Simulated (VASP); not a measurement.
Input of a VASP 6.6.1 run:

INCAR

```
ALGO = Fast
EDIFF = 1E-6
EDIFFG = -0.01
ENCUT = 600
GGA = PS
IBRION = 2
ISIF = 3
ISMEAR = 0
LASPH = True
LCHARG = False
LREAL = False
LWAVE = False
NELM = 60
NSW = 80
PREC = Accurate
SIGMA = 0.1
```

The input KPOINTS:

```
k-points
0
Gamma
  12 12 6
```

The input POSCAR:

```
Sn
1.0
    4.6104866497      0.0000000000      0.0000000000
   -2.3052433249      3.9927985624      0.0000000000
    0.0000000000      0.0000000000      7.5802769672
Sn
4
Direct
    0.6666666667      0.3333333333      0.0626697236
    0.3333333333      0.6666666667      0.5626697236
    0.6666666667      0.3333333333      0.4373302764
    0.3333333333      0.6666666667      0.9373302764
```

Potentials or basis: VASP PAW PBE potentials, release 64 (Sn_d).

Run with:

```console
$ cat potpaw_PBE.64/Sn_d/POTCAR > POTCAR
$ mpirun -np 1 vasp_std > vasp.out
```

Task: Estimate the band gap on the k mesh.

Result: Zero (bands 28 and 29 overlap by 0.06 eV).

Final structure:
```yaml
crystal:
  lattice:
    - [4.61049, 0.00000, 0.00000]
    - [-2.30524, 3.99280, 0.00000]
    - [0.00000, 0.00000, 7.58028]
  atoms:
    - { symbol: Sn, position: [0.66667, 0.33333, 0.06267] }
    - { symbol: Sn, position: [0.33333, 0.66667, 0.56267] }
    - { symbol: Sn, position: [0.66667, 0.33333, 0.43733] }
    - { symbol: Sn, position: [0.33333, 0.66667, 0.93733] }
```

Caveat: spin-orbit coupling is left out, which moves the levels of the heavy elements.

Run time: the PBEsol cell relaxation behind this (4 atoms in its input) took 7.5 min on one MPI rank of Intel Xeon Platinum 8488C (Sapphire Rapids). The host was shared with other jobs.
